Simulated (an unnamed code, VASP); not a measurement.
Two plane-wave programs on MgO

```
Mg O
1.0
     0.00000    2.12722    2.12722
     2.12722    0.00000    2.12722
     2.12722    2.12722    0.00000
Mg O
1 1
Direct
  0.00000 0.00000 0.00000
  0.50000 0.50000 0.50000
```

Alike in both runs: functional PBE; k mesh 10 × 10 × 10; occupations gaussian, width 0.02 eV; no spin polarisation.

The unnamed code relaxed the structure, and its values are those at the end. VASP's run is a single point on that final structure, the one shown.

|  | VASP | unnamed code |
| --- | --- | --- |
| version | VASP 6.6.1 | unnamed code |
| potentials or method | VASP PAW PBE potentials, release 64 (Mg_sv, O) | scalar-relativistic, plane waves, PAW |
| plane-wave cutoff (eV) | 840 | 420 |
| valence electrons in the cell | 16 | 16 |

|  | VASP | unnamed code | unnamed code less VASP |
| --- | --- | --- | --- |
| gap on the k mesh at the Fermi level (eV) | 4.45 | 4.46 | +0.006 |
| least direct gap on the mesh (eV) | 4.45 | 4.46 | +0.006 |
| pressure (GPa) | 0.0 | 0.0 | +0.03 |

Cost of the runs:

|  | unnamed code | VASP |
| --- | --- | --- |
| wall time | 1.5 s | not given |
| run on | 4 threads | 1 core |
| processor | Intel Xeon 6975P-C (Granite Rapids) | Intel Xeon Platinum 8375C (Ice Lake) |
| launch command | `dft run input.yaml --threads 4 --pin off --max-ram 12288MiB --backend cpu --events-out ev --progress --plain --runs-dir out` | `mpirun -np 1 vasp_std > vasp.out` |

Each time is that of a single run on a host shared with other jobs, which can slow it. The unnamed code's time covers its whole relaxation, of 7 steps. The unnamed code was a development build.
